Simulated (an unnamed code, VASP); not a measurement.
## LiMo2: VASP beside the unnamed code

The input INCAR:

```
SYSTEM = LiMo2
  PREC = Accurate
  ENCUT = 600
  EDIFF = 1E-7
  ISMEAR = 0
  SIGMA = 0.1
  LREAL = .False.
  LASPH = .True.
  NELM = 80
  ALGO = Fast
  ISIF = 3
  LWAVE = .False.
  LCHARG = .False.
  GGA = PE
  IBRION = 2
  NSW = 90
  EDIFFG = -0.04
```

File KPOINTS:

```
regular mesh
0
Gamma
  4 4 4
  0 0 0
```

POSCAR

```
LiMo2
1.0
    4.5159608608      0.0000000000      0.0000000000
    0.0000000000      4.5646548790      0.0000000000
    0.0000000000      0.0000000000      4.8910053801
Li Mo
2 4
Direct
    0.0000000000      0.5000000000      0.0000000000
    0.5000000000      0.5000000000      0.0000000000
    0.7500000000      0.2500000000      0.3333333333
    0.7500000000      0.7500000000      0.3333333333
    0.2500000000      0.2500000000      0.6666666667
    0.2500000000      0.7500000000      0.6666666667
```

Input for the unnamed code:

```yaml
crystal:
  lattice:
    - [4.5159608608, 0.0, 0.0]
    - [0.0, 4.564654879, 0.0]
    - [0.0, 0.0, 4.8910053801]
  atoms:
    - { symbol: Li, position: [0.0, 0.5, 0.0] }
    - { symbol: Li, position: [0.5, 0.5, 0.0] }
    - { symbol: Mo, position: [0.75, 0.25, 0.3333333333] }
    - { symbol: Mo, position: [0.75, 0.75, 0.3333333333] }
    - { symbol: Mo, position: [0.25, 0.25, 0.6666666667] }
    - { symbol: Mo, position: [0.25, 0.75, 0.6666666667] }
basis:
  ecutwfc: 420
kpoints:
  mp_grid: { grid: [4, 4, 4] }
hamiltonian:
  xc: pbe
scf:
  occupations: { method: gaussian, width: 0.1 }
  lower_state_search: "off"
output:
  forces: true
  stress: true
  eigenvalues: true
relax:
  adjacent_minimum: "off"
  f_tol: 0.04
  max_steps: 70
  cell: { stress_tol: 0.4 }
```

Alike in both runs: task relaxation of cell and atoms; functional PBE; k mesh 4 × 4 × 4; occupations gaussian, width 0.1 eV; no spin polarisation.

|  | VASP | unnamed code |
| --- | --- | --- |
| version | VASP 6.6.1 | unnamed code |
| potentials or method | VASP PAW PBE potentials, release 64 (Li_sv, Mo_sv) | scalar-relativistic, plane waves, PAW |
| plane-wave cutoff (eV) | 600 | 420 |
| valence electrons in the cell | 62 | 62 |

The unnamed code gave:

```
gap on the k mesh at the Fermi level, each at its own relaxed structure (eV)  : none
relaxed volume (Å³/atom)                                                      : 19.73
relaxed length of the cell vector where the two differ most in proportion (Å) : 4.802
```

Problem. Which values does VASP return?

Solution. gap on the k mesh at the Fermi level, each at its own relaxed structure (eV): none; relaxed volume (Å³/atom): 19.62; relaxed length of the cell vector where the two differ most in proportion (Å): 4.751.

A gap of «none» marks a metal or a gap that the smearing closes.

Noted on VASP's run: the cutoff is under 1.25 times that of the potentials, so the pressure is a little rough; the volume moved by over 15 %.

How long it took:

- unnamed code: 75 s of wall time on 1 thread of an Arm Neoverse V1, started by `dft run input.yaml --threads 1 --pin off --max-ram 2560MiB --backend cpu --events-out ev --progress --plain --runs-dir out`.

Each run was timed once on a host shared with other jobs, which can slow it. The unnamed code's time covers its whole relaxation, of 11 steps. The unnamed code was a development build. These times show the scale of the cost.
